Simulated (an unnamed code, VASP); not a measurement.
## Al8H: VASP beside the unnamed code

```
CELL_PARAMETERS angstrom
5.71352 0.00000 0.00000
0.00000 8.08013 0.00000
0.00000 0.00000 22.24328
ATOMIC_POSITIONS crystal
Al 0.25000 0.25000 0.17983
Al 0.25000 0.75000 0.17983
Al 0.75000 0.25000 0.17983
Al 0.75000 0.75000 0.17983
Al 0.00000 0.00000 0.24405
Al 0.00000 0.50000 0.24405
Al 0.50000 0.00000 0.24405
Al 0.50000 0.50000 0.24405
Al 0.25000 0.25000 0.31026
Al 0.25000 0.75000 0.31026
Al 0.75000 0.25000 0.31026
Al 0.75000 0.75000 0.31026
Al 0.00000 0.00000 0.37060
Al 0.00000 0.50000 0.37060
Al 0.50000 0.00000 0.37060
Al 0.50000 0.50000 0.37060
H 0.75000 0.86170 0.40521
H 0.75000 0.13830 0.40521
```

Alike in both runs: task single point; functional PBE; k mesh 5 × 4 × 1; occupations gaussian, width 0.1 eV; no spin polarisation.

|  | VASP | unnamed code |
| --- | --- | --- |
| version | VASP 6.6.1 | unnamed code |
| potentials or method | VASP PAW PBE potentials, release 64 (Al, H) | scalar-relativistic, plane waves, PAW |
| plane-wave cutoff (eV) | 520 | 420 |
| valence electrons in the cell | 50 | 50 |

```tsv
	VASP	unnamed code	unnamed code less VASP
gap on the k mesh at the Fermi level (eV)	none	none	-
rms of the force components (eV/Å)	0.195	0.195	-0.0003
```

Atom by atom the forces differ by 0.002 eV/Å (rms over components). A gap of «none» marks a metal or a gap that the smearing closes.

How long it took:

- unnamed code: 35 s of wall time on 1 thread of an Arm Neoverse V2, started by `dft run input.yaml --threads 1 --pin off --max-ram 3072MiB --backend cpu --events-out ev --progress --plain --runs-dir out`.

Each run was timed once on a host shared with other jobs, which can slow it. A time includes anything else that the run computed. The unnamed code was a development build.
